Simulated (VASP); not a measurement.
# Si16HC16 (a cell with a defect) in VASP: relaxation of the atoms with PBE

Aim: the relaxation of the atoms of Si16HC16 (a cell with a defect) with PBE.

Program: VASP 6.6.1. These are calculated values, not measurements. Logs are shortened: lines on timing, memory, paths and dates and some standing lists are left out, and cuts for length are marked.

## (1) The cell of the first run

The cell holds a defect, 33 atoms: a = 7.586 Å, b = 7.586 Å, c = 7.586 Å, α = 109.47°, β = 109.47°, γ = 109.47°.

## (2) Relaxation of the atoms, PBE

Input file INCAR:

```
  ALGO = Normal
  EDIFF = 1E-7
  EDIFFG = -0.02
  ENCUT = 520
  GGA = PE
  GGA_COMPAT = F
  IBRION = 2
  ISIF = 2
  ISMEAR = -1
  LASPH = T
  LCHARG = F
  LREAL = Auto
  LWAVE = F
  NELECT = 130.0
  NELM = 120
  NELMIN = 4
  NSW = 90
  PREC = Accurate
  SIGMA = 0.01
```

Input file KPOINTS:

```
Automatic mesh
0
Gamma
  1 1 1
  0.25 0.25 0.25
```

Input file POSCAR:

```
Si16HC16
1.0
   -4.3797050000      4.3797050000     -4.3797050000
    4.3797050000      4.3797050000      4.3797050000
    4.3797050000     -4.3797050000     -4.3797050000
Si C H
16 16 1
Direct
   -0.0000004200     -0.0020242700      0.7502873000
    0.0000001500      0.2493730700      0.4988919400
    0.0000000000      0.5000000000      0.2500000000
    0.0000010600      0.7384902900      0.0002428600
    0.2513973800      0.0006800700      0.5015941900
    0.2500000000      0.2500000000      0.2500000000
    0.2500000000      0.5000000000      0.0000000000
    0.2499564900      0.7492855100      0.7488479000
    0.5013533800      0.0006826300      0.2516411000
    0.4986483500      0.2493768800      0.0002433100
    0.4986463000      0.4993287500      0.7502885000
    0.5013517300      0.7507273300      0.5015951000
    0.7500000000      0.0000000000      0.0000000000
    0.7500000000      0.2500000000      0.7500000000
    0.7500445700      0.4993295500      0.4988917400
    0.7486017700      0.7492818300      0.2501962600
    0.0000000000      0.0000000000      0.0000000000
    0.0000000000      0.2500000000      0.7500000000
    0.0000000000      0.5000000000      0.5000000000
    0.0000000000      0.7500000000      0.2500000000
    0.2500008600     -0.0006704600      0.7502426300
    0.2499993100      0.2493285200      0.5002425500
    0.2500000000      0.5000000000      0.2500000000
    0.2560045500      0.7553343900      0.0002444200
    0.5021133200      0.0014424500      0.5023558000
    0.4999999100      0.2493301100      0.2502430700
    0.4978847500      0.4993294800      0.0002425100
    0.5000006300      0.7493302900      0.7502432300
    0.7500010400     -0.0006709900      0.2502429900
    0.7500000000      0.2500000000      0.0000000000
    0.7439963400      0.4993296000      0.7442409500
    0.7499994000      0.7493282800      0.5002421600
    0.0000000000      0.2500000000      0.2500000000
```

Potentials or basis: VASP PAW PBE potentials, release 64 (Si, C, H).

Started as:

```bash
$ cat potpaw_PBE.64/Si/POTCAR potpaw_PBE.64/C/POTCAR potpaw_PBE.64/H/POTCAR > POTCAR
$ mpirun -np 1 vasp_std > vasp.out
```

OUTCAR:

```text
EDIFF = 1E-7
   EDIFFG = -0.02
   ENCUT = 520
   GGA = PE
   IBRION = 2
   ISIF = 2
   ISMEAR = -1
   LASPH = T
   LREAL = Auto
   NELECT = 130.0
   NELM = 120
   NELMIN = 4
   NSW = 90
   PREC = Accurate

 ion  position               nearest neighbor table
   1  1.000  0.998  0.750-  17 1.89  32 1.89  21 1.89  18 1.91  15 3.09   8 3.09  12 3.09  10 3.09
                            13 3.10   6 3.10   5 3.10  16 3.10  14 3.11   7 3.11   2 3.11
   2  0.000  0.249  0.499-  33 1.89  22 1.89  29 1.89  19 1.90  18 1.90  11 3.09   9 3.09   6 3.09
                            13 3.09   3 3.09  15 3.10   8 3.10   5 3.10  16 3.10   7 3.10  14 3.10
   3  0.000  0.500  0.250-  19 1.90  20 1.90  23 1.90  30 1.90  33 1.90   4 3.02  15 3.09   8 3.09
                             2 3.09  13 3.10   6 3.10  14 3.10   7 3.10  16 3.10   5 3.10  10 3.11
   4  0.000  0.738  0.000-  20 1.87  24 1.90  31 1.90  17 1.98   3 3.02   7 3.03  14 3.03   8 3.11
                            15 3.11   5 3.11   9 3.11  16 3.11  11 3.11
   5  0.251  0.001  0.502-  21 1.89  22 1.89  25 1.90  20 1.91  14 3.09   8 3.09  11 3.09  10 3.09
                            12 3.10   9 3.10   2 3.10   1 3.10   3 3.10   6 3.10   4 3.11  16 3.11
   6  0.250  0.250  0.250-  17 1.90  23 1.90  33 1.90  26 1.90  22 1.90  10 3.09   2 3.09   1 3.10
                            13 3.10   7 3.10   3 3.10  15 3.10  11 3.10   9 3.10  12 3.10   5 3.10
   7  0.250  0.500  0.000-  27 1.88  23 1.90  18 1.90  24 1.92   4 3.03  11 3.09  16 3.09  10 3.09
                            14 3.10   3 3.10   6 3.10   8 3.10   9 3.10   2 3.10  12 3.11   1 3.11
   8  0.250  0.749  0.749-  24 1.88  19 1.89  28 1.89  21 1.89  11 3.09   1 3.09  12 3.09   5 3.09
                             3 3.09  15 3.10   2 3.10  13 3.10  10 3.10   7 3.10   4 3.11   9 3.11
   9  0.501  0.001  0.252-  24 1.88  26 1.89  29 1.89  25 1.90  14 3.09   2 3.09  15 3.09  16 3.09
                             5 3.10  12 3.10  10 3.10  13 3.10   6 3.10   7 3.10   4 3.11   8 3.11
  10  0.499  0.249  0.000-  26 1.89  21 1.89  27 1.90  30 1.91   6 3.09  15 3.09   1 3.09   5 3.09
                             7 3.09  16 3.10  11 3.10   8 3.10   9 3.10  13 3.10   3 3.11  14 3.11
  11  0.499  0.499  0.750-  31 1.88  22 1.89  28 1.89  27 1.90   7 3.09   2 3.09   8 3.09   5 3.09
                            10 3.10  16 3.10  12 3.10   6 3.10  13 3.10  14 3.10   4 3.11  15 3.11
  12  0.501  0.751  0.502-  28 1.89  32 1.89  25 1.90  23 1.91  13 3.09   1 3.09   8 3.09  16 3.09
                            14 3.09   5 3.10   9 3.10  15 3.10  11 3.10   6 3.10   3 3.11   7 3.11
  13  0.750  0.000  0.000-  17 1.90  30 1.90  33 1.90  28 1.90  29 1.90  12 3.09   2 3.09   1 3.10
[... 10 lines left out ...]
  20  0.000  0.750  0.250-   4 1.87   3 1.90   5 1.91  16 1.91
  21  0.250  0.999  0.750-   5 1.89   8 1.89   1 1.89  10 1.89
  22  0.250  0.249  0.500-   2 1.89  11 1.89   5 1.89   6 1.90
[... 9 lines left out ...]
  32  0.750  0.749  0.500-  15 1.89   1 1.89  16 1.89  12 1.89
  33  0.000  0.250  0.250-   2 1.89   3 1.90   6 1.90  13 1.90

  LATTYP: Found a body centered cubic cell.
 ALAT       =     8.7594100000

  Lattice vectors:

 A1 = (  -4.3797050000,   4.3797050000,  -4.3797050000)
 A2 = (   4.3797050000,   4.3797050000,   4.3797050000)
 A3 = (   4.3797050000,  -4.3797050000,  -4.3797050000)

Analysis of symmetry for initial positions (statically):
=====================================================================
 Subroutine PRICEL returns:
 Original cell was already a primitive cell.

 Routine SETGRP: Setting up the symmetry group for a
 body centered cubic supercell.

 Subroutine GETGRP returns: Found  2 space group operations
 (whereof  2 operations were pure point group operations)
 out of a pool of 48 trial point group operations.

The static configuration has the point symmetry C_1h.

Analysis of symmetry for dynamics (positions and initial velocities):
=====================================================================
 Subroutine PRICEL returns:
 Original cell was already a primitive cell.

 Routine SETGRP: Setting up the symmetry group for a
 body centered cubic supercell.

 Subroutine GETGRP returns: Found  2 space group operations
 (whereof  2 operations were pure point group operations)
 out of a pool of 48 trial point group operations.

The dynamic configuration has the point symmetry C_1h.

 Subroutine INISYM returns: Found  2 space group operations
 (whereof  2 operations are pure point group operations),
 and found     1 'primitive' translations

----------------------------------------------------------------------------------------

                                     Primitive cell

  volume of cell :     336.0428

  direct lattice vectors                    reciprocal lattice vectors
    -4.379705000  4.379705000 -4.379705000     0.000000000  0.114162940 -0.114162940
     4.379705000  4.379705000  4.379705000     0.114162940  0.114162940  0.000000000
     4.379705000 -4.379705000 -4.379705000     0.114162940  0.000000000 -0.114162940

  length of vectors
     7.585871582  7.585871582  7.585871582     0.161450778  0.161450778  0.161450778

  position of ions in fractional coordinates (direct lattice)
     0.999999580  0.997975730  0.750287300
     0.000000150  0.249373070  0.498891940
     0.000000000  0.500000000  0.250000000
     0.000001060  0.738490290  0.000242860
[... 84 lines left out ...]
  Shift w.r.t. Gamma in fractional coordinates (k-lattice)
     0.250000000  0.250000000  0.250000000

 Subroutine IBZKPT returns following result:
 ===========================================

 Found      1 irreducible k-points:

 Following reciprocal coordinates:
            Coordinates               Weight
  0.250000  0.250000  0.250000      2.000000
   k-points           NKPTS =      1   k-points in BZ     NKDIM =      1   number of bands    NBANDS=     82
   number of dos      NEDOS =    301   number of ions     NIONS =     33
   total plane-waves  NPLWV = 175616
   dimension x,y,z NGX =    56 NGY =   56 NGZ =   56
   dimension x,y,z NGXF=   112 NGYF=  112 NGZF=  112
   ions per type =              16  16   1
   NGX,Y,Z   is equivalent  to a cutoff of  12.27, 12.27, 12.27 a.u.
   NGXF,Y,Z  is equivalent  to a cutoff of  24.55, 24.55, 24.55 a.u.
 SYSTEM =  unknown system
   PREC   = accura    normal or accurate (medium, high low for compatibility)
   ISTART =      0    job   : 0-new  1-cont  2-samecut
   ICHARG =      2    charge: 1-file 2-atom 10-const
   ISPIN  =      1    spin polarized calculation?
   LNONCOLLINEAR =      F non collinear calculations
   LSORBIT =      F    spin-orbit coupling
   LASPH  =      T    aspherical Exc in radial PAW
   ENCUT  =  520.0 eV  38.22 Ry    6.18 a.u.  14.10 14.10 14.10*2*pi/ulx,y,z
   NELM   =    120;   NELMIN=  4; NELMDL= -5     # of ELM steps
   EDIFF  = 0.1E-06   stopping-criterion for ELM
   LREAL  =      T    real-space projection
   EDIFFG = -.2E-01   stopping-criterion for IOM
   NSW    =     90    number of steps for IOM
   IBRION =      2    ionic relax: 0-MD 1-quasi-New 2-CG
   NFREE  =      1    steps in history (QN), initial steepest desc. (CG)
   ISIF   =      2    stress and relaxation
   ISYM   =      2    0-nonsym 1-usesym 2-fastsym
   POTIM  = 0.5000    time-step for ionic-motion
   TEBEG  =    0.0;   TEEND  =   0.0 temperature during run
   PSTRESS=    0.0 pullay stress
   NELECT =     130.0000    total number of electrons
   NUPDOWN=      -1.0000    fix difference up-down
   EMIN   =  10.00;   EMAX   =-10.00  energy-range for DOS
   EFERMI =   0.00;   METHOD = LEGACY
   ISMEAR =    -1;   SIGMA  =   0.01  broadening in eV -4-tet -1-fermi 0-gaus
   EFERMI_NEDOS =   21; number of points for ismear=-14 and -15
   IALGO  =     38    algorithm
   IMIX   =      4    mixing-type and parameters
     AMIX     =   0.40;   BMIX     =  1.00
     AMIX_MAG =   1.60;   BMIX_MAG =  1.00
  volume/ion in A,a.u.               =      10.18        68.72
  Fermi-wavevector in a.u.,A,eV,Ry     =   1.192864  2.254187 19.360078  1.422926
  Thomas-Fermi vector in A             =   2.328892
   LORBIT       =      0    0 simple, 1 ext, 2 COOP (PROOUT), +10 PAW based schemes
   GGA     = PE    functional components
   LHFCALC =     F    Hartree Fock is set to
   AEXX    =    0.0000 exact exchange contribution
   IVDW    =     0    specifies the selected vdW correction
   LEPSILON=     F    determine dielectric tensor
   LRPA    =     F    only Hartree local field effects (RPA)
 conjugate gradient relaxation of ions
 non-spin polarized calculation
  energy-cutoff  :      520.00
  volume of cell :      336.04
 maximum number of plane-waves:      9024
 NGX is ok and might be reduce to    56

--------------------------------------- Ionic step        1  -------------------------------------------

 number of electron     129.9999991 magnetization

 Free energy of the ion-electron system (eV)
  ---------------------------------------------------
  ext. energy  EPLUGINS =         0.00000000
  ---------------------------------------------------
  free energy    TOTEN  =      -230.63944520 eV

  energy without entropy =     -230.63944520  energy(sigma->0) =     -230.63944520

------------------------ aborting loop because EDIFF is reached ----------------------------------------

  FORCE on cell =-STRESS in cart. coord.  units (eV):
  Direction    XX          YY          ZZ          XY          YZ          ZX
  --------------------------------------------------------------------------------------
  -------------------------------------------------------------------------------------
  Total       15.7356466     15.4024625     15.4024625     -0.5039046     -0.3741406     -0.5039046
  in kB       75.0240676     73.4355199     73.4355199     -2.4025051     -1.7838194     -2.4025052
  external PRESSURE =      73.9650358 kB  Pullay stress =       0.0000000 kB
[... 182 lines left out ...]
  FREE ENERGIE OF THE ION-ELECTRON SYSTEM (eV)
  ---------------------------------------------------
  free  energy   TOTEN  =      -231.2628896872 eV

  energy  without entropy=     -231.2628896872  energy(sigma->0) =     -231.26288969

[... ionic steps 4 to 7 ...]

--------------------------------------- Ionic step        8  -------------------------------------------

 number of electron     129.9999996 magnetization

------------------------ aborting loop because EDIFF is reached ----------------------------------------
[... 129 lines left out ...]
--------------------------------------- Ionic step       10  -------------------------------------------

 number of electron     129.9999996 magnetization

 Free energy of the ion-electron system (eV)
  ---------------------------------------------------
  ext. energy  EPLUGINS =         0.00000000
  ---------------------------------------------------
  free energy    TOTEN  =      -231.34264772 eV

  energy without entropy =     -231.34264772  energy(sigma->0) =     -231.34264772

 E-fermi :   8.2452     XC(G=0): -11.3474

 val. band max:        7.9629419225   @ k =   0.2500   0.2500   0.2500
 cond. band min:      11.6198911365   @ k =   0.2500   0.2500   0.2500
 fundamental gap:      3.6569492139
 Fermi energy:         8.2452260265

 k-point     1 :       0.2500    0.2500    0.2500
  band No.  band energies     occupation
      1      -6.3259      2.00000
      2      -6.1518      2.00000
      3      -6.1513      2.00000
      4      -6.1513      2.00000
      5      -3.5489      2.00000
      6      -3.4884      2.00000
[... 69 lines left out ...]
     76      11.7793      0.00000
     77      13.5622      0.00000
 [bands above 77 left out]

------------------------ aborting loop because EDIFF is reached ----------------------------------------

  FORCE on cell =-STRESS in cart. coord.  units (eV):
  Direction    XX          YY          ZZ          XY          YZ          ZX
  --------------------------------------------------------------------------------------
  -------------------------------------------------------------------------------------
  Total       15.3234310     15.3463425     15.3463425      0.0108777      0.0303135      0.0108777
  in kB       73.0587151     73.1679522     73.1679522      0.0518624      0.1445282      0.0518624
  external PRESSURE =      73.1315398 kB  Pullay stress =       0.0000000 kB
[... 48 lines left out ...]
  FREE ENERGIE OF THE ION-ELECTRON SYSTEM (eV)
  ---------------------------------------------------
  free  energy   TOTEN  =      -231.3426477245 eV

  energy  without entropy=     -231.3426477245  energy(sigma->0) =     -231.34264772

 reached required accuracy - stopping structural energy minimisation
```

Wall time 13 min (1 thread of Oxide Virtual Turin-like, shared host); peak memory 0.41 GiB.

Results:

```yaml
Free_energy: -231.3426 eV
Energy_gained_by_relaxing: 21.3 meV/atom
Ionic_steps: 10
Largest_force_after_relaxing: 0.015 eV/Å
```

Forces on the atoms (eV/Å):
```
Si  -0.003  0.000  0.000
Si  -0.006  0.007  0.007
Si  -0.003  0.004  0.004
Si   0.005  0.001  0.001
Si   0.007  0.005 -0.001
Si   0.001  0.002  0.002
Si  -0.002 -0.006  0.002
Si  -0.006 -0.007  0.001
Si  -0.001 -0.002  0.000
Si   0.000  0.001 -0.003
Si  -0.001  0.000 -0.002
Si   0.000 -0.003  0.001
Si   0.001  0.002  0.002
Si  -0.002  0.002 -0.006
Si  -0.006  0.001 -0.007
Si   0.007 -0.001  0.005
C    0.008  0.009  0.009
C    0.001 -0.003 -0.003
C    0.004 -0.001 -0.001
C    0.000  0.003  0.003
C   -0.002 -0.002 -0.004
C    0.000  0.001 -0.005
C    0.000  0.002  0.000
C    0.003 -0.001  0.005
C   -0.001 -0.002  0.000
C   -0.003  0.002 -0.006
C   -0.001  0.000 -0.002
C   -0.003 -0.006  0.002
C    0.000 -0.005  0.001
C    0.000  0.000  0.002
C    0.003  0.005 -0.001
C   -0.002 -0.004 -0.002
H    0.003 -0.004 -0.004
```

The path:
| step | energy change (eV) | largest force (eV/Å) | pressure (GPa) |
| --- | --- | --- | --- |
| 1 | 0.0000 | 2.2437 | 7.40 |
| 2 | -0.3759 | 1.8065 | 7.81 |
| 3 | -0.6234 | 0.5702 | 7.43 |
| 4 | -0.6895 | 0.3132 | 7.39 |
| 5 | -0.6896 | 0.3241 | 7.39 |
| 6 | -0.7023 | 0.1213 | 7.32 |
| 7 | -0.7023 | 0.1115 | 7.32 |
| 8 | -0.7030 | 0.0481 | 7.31 |
| 9 | -0.7030 | 0.0323 | 7.31 |
| 10 | -0.7032 | 0.0153 | 7.31 |

Final structure:
```cif
data_structure
_symmetry_space_group_name_H-M 'P 1'
_symmetry_Int_Tables_number 1
_cell_length_a 7.5859
_cell_length_b 7.5859
_cell_length_c 7.5859
_cell_angle_alpha 109.471
_cell_angle_beta 109.471
_cell_angle_gamma 109.471
_cell_volume 336.04
loop_
_atom_site_label
_atom_site_type_symbol
_atom_site_fract_x
_atom_site_fract_y
_atom_site_fract_z
_atom_site_occupancy
Si1 Si 0.00000 0.99963 0.74874 1
Si2 Si 0.00000 0.24962 0.48945 1
Si3 Si 0.00000 0.48872 0.25008 1
Si4 Si 0.00000 0.74811 0.00001 1
Si5 Si 0.24989 0.99816 0.49992 1
Si6 Si 0.23911 0.24954 0.25002 1
Si7 Si 0.25005 0.49959 0.99874 1
Si8 Si 0.25144 0.75099 0.75141 1
Si9 Si 0.49871 0.99967 0.25006 1
Si10 Si 0.49863 0.24956 0.00005 1
Si11 Si 0.50129 0.50096 0.75135 1
Si12 Si 0.50137 0.75092 0.50142 1
Si13 Si 0.76089 0.01043 0.01091 1
Si14 Si 0.74995 0.24954 0.74869 1
Si15 Si 0.74856 0.49956 0.49997 1
Si16 Si 0.75011 0.74826 0.25003 1
C1 C 0.00000 0.99344 0.99404 1
C2 C 0.00000 0.24960 0.74799 1
C3 C 0.00000 0.50555 0.50603 1
C4 C 0.00000 0.74746 0.25000 1
C5 C 0.24996 0.99957 0.75000 1
C6 C 0.25588 0.24959 0.50598 1
C7 C 0.25599 0.50557 0.25007 1
C8 C 0.25010 0.74954 0.00006 1
C9 C 0.49998 0.99953 0.50002 1
C10 C 0.49783 0.24959 0.25001 1
C11 C 0.50002 0.49956 0.00004 1
C12 C 0.50217 0.75176 0.75218 1
C13 C 0.74412 0.99371 0.25011 1
C14 C 0.74401 0.24958 0.99408 1
C15 C 0.74990 0.49944 0.74996 1
C16 C 0.75004 0.74961 0.50004 1
H1 H 0.00000 0.24959 0.24984 1
```

Levels at points of the mesh, in eV from the Fermi level:
```
           k point  band 63  band 64  band 65  band 66  band 67  band 68
(0.25, 0.25, 0.25)    -0.76    -0.76    -0.28     3.37     3.38     3.38
```

Caveat: the k points lie up to 1.01 Å⁻¹ apart, too coarse for converged energies, forces and pressures; the cell carries a net charge on a neutralising background, which shifts energy and pressure; the cell is charged against a uniform background, so pressure and absolute levels hang on convention.
